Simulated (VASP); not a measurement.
# CaMg2O3 (P-3m1) in VASP: relaxation of cell and atoms with PBE

Aim: the relaxation of cell and atoms of CaMg2O3 with PBE.

Program: VASP 6.6.1. These are calculated values, not measurements. Logs are shortened: lines on timing, memory, paths and dates and some standing lists are left out, and cuts for length are marked.

## 1. The cell of the first run

Symmetry: P-3m1, No. 164, trigonal system. The conventional cell has a = 4.118 Å, b = 4.118 Å, c = 6.608 Å, α = 90.00°, β = 90.00°, γ = 120.00°. Ca (site symmetry -3m) has 6 Mg at 2.92 Å and 8 O at 3.30 to 3.34 Å within 3.8 Å. Mg (site symmetry 3m) has 7 O at 2.46 to 2.87 Å and 3 Ca at 2.92 Å within 3.3 Å. O (site symmetry 3m) has 4 Mg at 2.46 to 2.58 Å and 6 O at 2.57 to 3.06 Å and 3 Ca at 3.34 Å within 3.4 Å. O (site symmetry -3m) has 6 O at 2.57 Å and 6 Mg at 2.87 Å and 2 Ca at 3.30 Å within 3.4 Å.

The cell was generated, and may not be a known phase.

## 2. Relaxation of cell and atoms, PBE, collinear spin, ferromagnetic start

INCAR

```
PREC = Accurate ; ENCUT = 600
EDIFF = 1E-6 ; ISMEAR = 0
SIGMA = 0.1 ; LREAL = False
LASPH = True ; NELM = 150
ALGO = Normal ; ISIF = 3
LWAVE = False ; LCHARG = False
ISPIN = 2 ; MAGMOM = 0 0 0 1 1 1
LORBIT = 11 ; GGA = PE
IBRION = 2 ; NSW = 90
EDIFFG = -0.04
```

KPOINTS

```
regular mesh
0
Gamma
  6 6 4
```

POSCAR

```
CaMg2O3
1.0
    4.1182737400      0.0000000000      0.0000000000
   -2.0591368700      3.5665296800      0.0000000000
    0.0000000000      0.0000000000      6.6080725000
Ca Mg O
1 2 3
Direct
    0.0000000000      0.0000000000      0.0000000000
    0.3333333300      0.6666666700      0.2557500000
    0.6666666700      0.3333333300      0.7442500000
    0.3333333300      0.6666666700      0.6460000300
    0.6666666700      0.3333333300      0.3539999700
    0.0000000000      0.0000000000      0.5000000000
```

Potentials or basis: VASP PAW PBE potentials, release 64 (Ca_sv, Mg, O).

Launch:

```sh
cat potpaw_PBE.64/Ca_sv/POTCAR potpaw_PBE.64/Mg/POTCAR potpaw_PBE.64/O/POTCAR > POTCAR
mpirun -np 1 vasp_std > vasp.out
```

OUTCAR:

```text
PREC = Accurate
   ENCUT = 600
   EDIFF = 1E-6
   ISMEAR = 0
   LREAL = False
   LASPH = True
   NELM = 150
   ISIF = 3
   ISPIN = 2
   LORBIT = 11
   GGA = PE
   IBRION = 2
   NSW = 90
   EDIFFG = -0.04

 ion  position               nearest neighbor table
   1  0.000  0.000  0.000-   2 2.92   3 2.92   3 2.92   2 2.92   3 2.92   2 2.92
   2  0.333  0.667  0.256-   5 2.46   5 2.46   5 2.46   4 2.58   1 2.92   1 2.92   1 2.92
   3  0.667  0.333  0.744-   4 2.46   4 2.46   4 2.46   5 2.58   1 2.92   1 2.92   1 2.92
   4  0.333  0.667  0.646-   3 2.46   3 2.46   3 2.46   2 2.58
   5  0.667  0.333  0.354-   2 2.46   2 2.46   2 2.46   3 2.58
   6  0.000  0.000  0.500-

  LATTYP: Found a hexagonal cell.
 ALAT       =     4.1182737400
 C/A-ratio  =     1.6045734007

  Lattice vectors:

 A1 = (   4.1182737400,   0.0000000000,   0.0000000000)
 A2 = (  -2.0591368700,   3.5665296800,   0.0000000000)
 A3 = (   0.0000000000,   0.0000000000,   6.6080725000)

Analysis of symmetry for initial positions (statically):
=====================================================================
 Subroutine PRICEL returns:
 Original cell was already a primitive cell.

 Routine SETGRP: Setting up the symmetry group for a
 hexagonal supercell.

 Subroutine GETGRP returns: Found 12 space group operations
 (whereof 12 operations were pure point group operations)
 out of a pool of 24 trial point group operations.

The static configuration has the point symmetry D_3d.

Analysis of symmetry for dynamics (positions and initial velocities):
=====================================================================
 Subroutine PRICEL returns:
 Original cell was already a primitive cell.

 Routine SETGRP: Setting up the symmetry group for a
 hexagonal supercell.

 Subroutine GETGRP returns: Found 12 space group operations
 (whereof 12 operations were pure point group operations)
 out of a pool of 24 trial point group operations.

The dynamic configuration has the point symmetry D_3d.

Analysis of structural, dynamic, and magnetic symmetry:
=====================================================================
 Subroutine PRICEL returns:
 Original cell was already a primitive cell.

 Routine SETGRP: Setting up the symmetry group for a
 hexagonal supercell.

 Subroutine GETGRP returns: Found 12 space group operations
 (whereof 12 operations were pure point group operations)
 out of a pool of 24 trial point group operations.

The overall configuration has the point symmetry D_3d.

 Subroutine INISYM returns: Found 12 space group operations
 (whereof 12 operations are pure point group operations),
 and found     1 'primitive' translations

----------------------------------------------------------------------------------------

                                     Primitive cell

  volume of cell :      97.0590

  direct lattice vectors                    reciprocal lattice vectors
     4.118273740  0.000000000  0.000000000     0.242820187  0.140192300  0.000000000
    -2.059136870  3.566529680  0.000000000     0.000000000  0.280384601  0.000000000
     0.000000000  0.000000000  6.608072500     0.000000000  0.000000000  0.151330059

  length of vectors
     4.118273740  4.118273741  6.608072500     0.280384601  0.280384601  0.151330059

  position of ions in fractional coordinates (direct lattice)
     0.000000000  0.000000000  0.000000000
     0.333333330  0.666666670  0.255750000
     0.666666670  0.333333330  0.744250000
     0.333333330  0.666666670  0.646000030
     0.666666670  0.333333330  0.353999970
     0.000000000  0.000000000  0.500000000

  ion indices of the primitive-cell ions
   primitive index   ion index
                 1           1
                 2           2
                 3           3
                 4           4
                 5           5
                 6           6

----------------------------------------------------------------------------------------

 KPOINTS: regular mesh

Automatic generation of k-mesh.
 Grid dimensions read from file:
 generate k-points for:    6    6    4

 Generating k-lattice:

  Cartesian coordinates                     Fractional coordinates (reciprocal lattice)
     0.040470031  0.023365383  0.000000000     0.166666667 -0.000000000  0.000000000
     0.000000000  0.046730767  0.000000000     0.000000000  0.166666667  0.000000000
     0.000000000  0.000000000  0.037832515     0.000000000  0.000000000  0.250000000

  Length of vectors
     0.046730767  0.046730767  0.037832515

  Shift w.r.t. Gamma in fractional coordinates (k-lattice)
     0.000000000  0.000000000  0.000000000

 Subroutine IBZKPT returns following result:
 ===========================================

 Found     24 irreducible k-points:

 Following reciprocal coordinates:
            Coordinates               Weight
  0.000000  0.000000  0.000000      1.000000
  0.166667 -0.000000  0.000000      6.000000
  0.333333  0.000000  0.000000      6.000000
  0.500000 -0.000000  0.000000      3.000000
  0.166667  0.166667  0.000000      6.000000
  0.333333  0.166667  0.000000     12.000000
[... 16 lines left out ...]
  0.333333  0.166667  0.500000     12.000000
  0.333333  0.333333  0.500000      2.000000
   k-points           NKPTS =     24   k-points in BZ     NKDIM =     24   number of bands    NBANDS=     22
   number of dos      NEDOS =    301   number of ions     NIONS =      6
   total plane-waves  NPLWV =  69984
   dimension x,y,z NGX =    36 NGY =   36 NGZ =   54
   dimension x,y,z NGXF=    72 NGYF=   72 NGZF=  108
   ions per type =               1   2   3
   NGX,Y,Z   is equivalent  to a cutoff of  14.53, 14.53, 13.59 a.u.
   NGXF,Y,Z  is equivalent  to a cutoff of  29.06, 29.06, 27.17 a.u.
 SYSTEM =  unknown system
   PREC   = accura    normal or accurate (medium, high low for compatibility)
   ISTART =      0    job   : 0-new  1-cont  2-samecut
   ICHARG =      2    charge: 1-file 2-atom 10-const
   ISPIN  =      2    spin polarized calculation?
   LNONCOLLINEAR =      F non collinear calculations
   LSORBIT =      F    spin-orbit coupling
   LASPH  =      T    aspherical Exc in radial PAW
   ENCUT  =  600.0 eV  44.10 Ry    6.64 a.u.   8.23  8.23 13.20*2*pi/ulx,y,z
   NELM   =    150;   NELMIN=  2; NELMDL= -5     # of ELM steps
   EDIFF  = 0.1E-05   stopping-criterion for ELM
   LREAL  =      F    real-space projection
   EDIFFG = -.4E-01   stopping-criterion for IOM
   NSW    =     90    number of steps for IOM
   IBRION =      2    ionic relax: 0-MD 1-quasi-New 2-CG
   NFREE  =      1    steps in history (QN), initial steepest desc. (CG)
   ISIF   =      3    stress and relaxation
   ISYM   =      2    0-nonsym 1-usesym 2-fastsym
   POTIM  = 0.5000    time-step for ionic-motion
   TEBEG  =    0.0;   TEEND  =   0.0 temperature during run
   PSTRESS=    0.0 pullay stress
   NELECT =      32.0000    total number of electrons
   NUPDOWN=      -1.0000    fix difference up-down
   EMIN   =  10.00;   EMAX   =-10.00  energy-range for DOS
   EFERMI =   0.00;   METHOD = LEGACY
   ISMEAR =     0;   SIGMA  =   0.10  broadening in eV -4-tet -1-fermi 0-gaus
   EFERMI_NEDOS =   21; number of points for ismear=-14 and -15
   IALGO  =     38    algorithm
   IMIX   =      4    mixing-type and parameters
     AMIX     =   0.40;   BMIX     =  1.00
     AMIX_MAG =   1.60;   BMIX_MAG =  1.00
  volume/ion in A,a.u.               =      16.18       109.16
  Fermi-wavevector in a.u.,A,eV,Ry     =   1.130957  2.137199 17.402728  1.279064
  Thomas-Fermi vector in A             =   2.267655
   LORBIT       =     11    0 simple, 1 ext, 2 COOP (PROOUT), +10 PAW based schemes
   GGA     = PE    functional components
   LHFCALC =     F    Hartree Fock is set to
   AEXX    =    0.0000 exact exchange contribution
   IVDW    =     0    specifies the selected vdW correction
   LEPSILON=     F    determine dielectric tensor
   LRPA    =     F    only Hartree local field effects (RPA)
 conjugate gradient relaxation of ions
 spin polarized calculation
 Gauss-broadening in eV      SIGMA  =   0.10
  energy-cutoff  :      600.00
  volume of cell :       97.06
 maximum number of plane-waves:      3273
 NGX is ok and might be reduce to    36

--------------------------------------- Ionic step        1  -------------------------------------------

 number of electron      31.9999995 magnetization       1.7733844

 Free energy of the ion-electron system (eV)
  ---------------------------------------------------
  ext. energy  EPLUGINS =         0.00000000
  ---------------------------------------------------
  free energy    TOTEN  =       -21.44892927 eV

  energy without entropy =      -21.43310392  energy(sigma->0) =      -21.44101659

 E-fermi :   2.2389     XC(G=0):  -9.3417

 val. band max:        2.2246301082   @ k =   0.3333   0.3333   0.0000
 cond. band min:       2.2484986854   @ k =   0.1667   0.1667   0.0000
 fundamental gap:      0.0238685772
 Fermi energy:         2.2388823971
[... 2530 lines left out ...]
  FREE ENERGIE OF THE ION-ELECTRON SYSTEM (eV)
  ---------------------------------------------------
  free  energy   TOTEN  =       -27.7056258532 eV

  energy  without entropy=      -27.7056258532  energy(sigma->0) =      -27.70562585

[... ionic steps 4 to 30 ...]

--------------------------------------- Ionic step       31  -------------------------------------------

 number of electron      31.9999998 magnetization      -0.0000000

 number of electron      31.9999998 magnetization       0.0000000
[... 79 lines left out ...]
 number of electron      31.9999998 magnetization      -0.0000000

 number of electron      31.9999998 magnetization       0.0000000

 Free energy of the ion-electron system (eV)
  ---------------------------------------------------
  ext. energy  EPLUGINS =         0.00000000
  ---------------------------------------------------
  free energy    TOTEN  =       -36.17614758 eV

  energy without entropy =      -36.17614758  energy(sigma->0) =      -36.17614758

 E-fermi :   3.3180     XC(G=0): -10.7636

 val. band max:        2.8067810498   @ k =   0.0000   0.0000   0.0000
 cond. band min:       6.9107301423   @ k =   0.0000   0.0000   0.0000
 fundamental gap:      4.1039490925
 Fermi energy:         3.3180101530
[... 1236 lines left out ...]
  FREE ENERGIE OF THE ION-ELECTRON SYSTEM (eV)
  ---------------------------------------------------
  free  energy   TOTEN  =       -36.1761475797 eV

  energy  without entropy=      -36.1761475797  energy(sigma->0) =      -36.17614758

 reached required accuracy - stopping structural energy minimisation

 total charge

# of ion       s       p       d       tot
------------------------------------------
    1        2.051   5.898   0.355   8.304
    2        0.136   0.151   0.062   0.348
    3        0.136   0.151   0.062   0.348
    4        1.545   3.500   0.000   5.044
    5        1.545   3.500   0.000   5.044
    6        1.539   3.504   0.000   5.043
--------------------------------------------------
tot          6.951  16.703   0.478  24.132

 magnetization (x)

# of ion       s       p       d       tot
------------------------------------------
    1       -0.000  -0.000   0.000  -0.000
    2       -0.000   0.000   0.000  -0.000
    3       -0.000   0.000   0.000  -0.000
    4        0.000   0.000   0.000   0.000
    5        0.000   0.000   0.000   0.000
    6        0.000   0.000   0.000   0.000
--------------------------------------------------
tot         -0.000   0.000   0.000  -0.000
```

Wall time 66 min (1 thread of Intel Xeon 8259CL, shared host); peak memory 0.4 GiB.

Results:

```yaml
Free_energy: -36.1761 eV
Relaxed_volume: 11.06 Å³/atom
Relaxed_cell: a = 3.149 Å, b = 3.149 Å, c = 7.724 Å, α = 90.00°, β = 90.00°, γ = 120.00°
Space_group_after_relaxing_to_0.1_Å: P-3m1 (No. 164)
Energy_gained_by_relaxing: 2454.5 meV/atom
Ionic_steps: 33
Pressure_after_relaxing: -0.1 GPa
Largest_force_after_relaxing: 0.012 eV/Å
Band_gap_on_the_k_mesh: 4.10 eV
Net_moment: 0.00 μB per cell
Valence_electrons_inside_the_program's_atomic_spheres: Ca 8.30; Mg 0.35; O 5.04
```

Forces on the atoms (eV/Å):
```
Ca   0.000  0.000  0.000
Mg   0.000  0.000 -0.012
Mg   0.000  0.000  0.012
O    0.000  0.000  0.003
O    0.000  0.000 -0.003
O    0.000  0.000  0.000
```

The path:
| step | energy change (eV) | largest force (eV/Å) | pressure (GPa) | volume (Å³) |
| --- | --- | --- | --- | --- |
| 1 | 0.0000 | 4.7939 | -7.86 | 97.06 |
| 2 | -3.3540 | 4.7470 | -7.49 | 86.30 |
| 3 | -6.2567 | 13.6692 | 51.02 | 58.42 |
| 4 | -6.3308 | 4.9463 | 0.72 | 73.23 |
| 5 | -7.8403 | 7.2590 | 14.90 | 65.58 |
| 6 | -9.5901 | 5.4386 | 11.41 | 64.91 |
| 7 | -10.6982 | 2.3828 | 9.62 | 63.94 |
| 8 | -10.7097 | 2.5223 | 9.70 | 63.84 |
| 9 | -11.1222 | 1.3152 | 1.84 | 66.14 |
| 10 | -11.2929 | 0.7220 | -3.67 | 68.36 |
| 11 | -11.2553 | 0.7273 | -11.08 | 72.91 |
| 12 | -11.3262 | 0.6555 | -7.58 | 70.42 |
| 13 | -11.5796 | 0.6525 | -5.47 | 68.65 |
| 14 | -12.3243 | 0.6478 | 4.92 | 63.22 |
| 15 | -12.0358 | 1.4359 | 54.88 | 52.04 |
| 16 | -12.7059 | 0.3658 | 18.12 | 58.96 |
| 17 | -12.6749 | 0.5221 | 31.80 | 55.84 |
| 18 | -12.7247 | 0.3416 | 26.81 | 56.88 |
| 19 | -12.7980 | 0.4278 | 27.64 | 56.75 |
| 20 | -12.9800 | 0.7369 | 30.41 | 56.33 |
| 21 | -13.0979 | 1.5552 | 37.22 | 55.32 |
| 22 | -13.4019 | 1.5745 | 32.44 | 56.38 |
| 23 | -14.0554 | 1.6109 | 20.15 | 59.58 |
| 24 | -14.3170 | 1.5785 | 2.72 | 66.00 |
| 25 | -14.3707 | 1.6059 | 6.92 | 64.17 |
| 26 | -14.4610 | 1.3854 | 5.63 | 64.57 |
| 27 | -14.6337 | 0.7390 | 2.16 | 65.78 |
| 28 | -14.5922 | 0.4450 | -3.15 | 68.14 |
| 29 | -14.6732 | 0.4362 | -0.39 | 66.81 |
| 30 | -14.6938 | 0.3394 | -0.45 | 66.77 |
| 31 | -14.7257 | 0.0462 | -0.65 | 66.64 |
| 32 | -14.7265 | 0.0219 | -0.67 | 66.61 |
| 33 | -14.7272 | 0.0119 | -0.12 | 66.33 |

Final structure:
```
CELL_PARAMETERS angstrom
3.14900 0.00000 0.00000
-1.57450 2.72711 0.00000
0.00000 0.00000 7.72410
ATOMIC_POSITIONS crystal
Ca 0.00000 0.00000 0.00000
Mg 0.33333 0.66667 0.34406
Mg 0.66667 0.33333 0.65594
O 0.33333 0.66667 0.81078
O 0.66667 0.33333 0.18922
O 0.00000 0.00000 0.50000
```

Caveat: the volume moved by over 15 % at a fixed basis, so the end points are rough. A k mesh can miss the band edges.
